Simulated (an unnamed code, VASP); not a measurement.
LaBe2 in VASP and in the unnamed code

The input INCAR:

```
PREC = Accurate ; ENCUT = 520
EDIFF = 1E-7 ; ISMEAR = 0
SIGMA = 0.2 ; LREAL = F
LASPH = T ; NELM = 100
ALGO = Fast ; ISIF = 2
LWAVE = F ; LCHARG = T
GGA = PE ; LELF = T
LVHAR = T ; NBANDS = 42
```

Contents of KPOINTS:

```
Automatic mesh
0
Gamma
  6 6 2
```

The input POSCAR:

```
LaBe2
1.0
   -4.4341120090      0.0000000000      0.0000000000
    2.2170560045      3.6386542229     -3.2340168040
    0.0000000000     -7.2773084459     -6.4680336080
La Be
4 8
Direct
    0.0891179430      0.1782358860      0.8391179430
    0.5891179430      0.1782358860      0.3391179430
    0.4108820570      0.8217641140      0.6608820570
    0.9108820570      0.8217641140      0.1608820570
    0.7154518817      0.4309037634      0.6305967874
    0.2154518817      0.4309037634      0.1305967874
    0.7845481183      0.5690962366      0.8694032126
    0.2845481183      0.5690962366      0.3694032126
    0.3805967874      0.7611935748      0.9654518817
    0.8805967874      0.7611935748      0.4654518817
    0.1194032126      0.2388064252      0.5345481183
    0.6194032126      0.2388064252      0.0345481183
```

Input for the unnamed code:

```yaml
crystal:
  lattice:
    - [-4.434112009, 0.0, 0.0]
    - [2.2170560045, 3.6386542229, -3.234016804]
    - [0.0, -7.2773084459, -6.468033608]
  atoms:
    - { symbol: La, position: [0.089117943, 0.178235886, 0.839117943] }
    - { symbol: La, position: [0.589117943, 0.178235886, 0.339117943] }
    - { symbol: La, position: [0.410882057, 0.821764114, 0.660882057] }
    - { symbol: La, position: [0.910882057, 0.821764114, 0.160882057] }
    - { symbol: Be, position: [0.7154518817, 0.4309037634, 0.6305967874] }
    - { symbol: Be, position: [0.2154518817, 0.4309037634, 0.1305967874] }
    - { symbol: Be, position: [0.7845481183, 0.5690962366, 0.8694032126] }
    - { symbol: Be, position: [0.2845481183, 0.5690962366, 0.3694032126] }
    - { symbol: Be, position: [0.3805967874, 0.7611935748, 0.9654518817] }
    - { symbol: Be, position: [0.8805967874, 0.7611935748, 0.4654518817] }
    - { symbol: Be, position: [0.1194032126, 0.2388064252, 0.5345481183] }
    - { symbol: Be, position: [0.6194032126, 0.2388064252, 0.0345481183] }
basis:
  ecutwfc: 420
kpoints:
  mp_grid: { grid: [6, 6, 2] }
hamiltonian:
  xc: pbe
scf:
  occupations: { method: gaussian, width: 0.2 }
  lower_state_search: "off"
output:
  forces: true
  stress: true
  eigenvalues: true
```

Alike in both runs: task single point; functional PBE; k mesh 6 × 6 × 2; occupations gaussian, width 0.2 eV; no spin polarisation.

|  | VASP | unnamed code |
| --- | --- | --- |
| version | VASP 6.6.1 | unnamed code |
| potentials or method | VASP PAW PBE potentials, release 64 (La, Be) | scalar-relativistic, plane waves, PAW |
| plane-wave cutoff (eV) | 520 | 420 |
| valence electrons in the cell | 60 | 60 |

The unnamed code gave:

```
gap on the k mesh at the Fermi level (eV)                     : none
pressure (GPa)                                                : 0.1
traceless stress, the component that is largest in VASP (GPa) : -0.17
rms of the force components (eV/Å)                            : 0.013
```

**Question.** What did VASP give for the same quantities?

**Answer.** gap on the k mesh at the Fermi level (eV): none; pressure (GPa): 0.1; traceless stress, the component that is largest in VASP (GPa): -0.16; rms of the force components (eV/Å): 0.014.

Atom by atom the forces differ by 0.002 eV/Å (rms over components). A gap of «none» marks a metal or a gap that the smearing closes.

Spin-orbit coupling is off throughout.

How long it took:

- unnamed code: 21 s of wall time on 1 thread of an Intel Xeon at 2.7 GHz, started by `dft run input.yaml --threads 1 --pin off --max-ram 2560MiB --backend cpu --events-out ev --progress --plain --runs-dir out`.

Each run was timed once on a shared host, so it is rough. A run may also have computed things that aren't shown. The unnamed code was a development build.
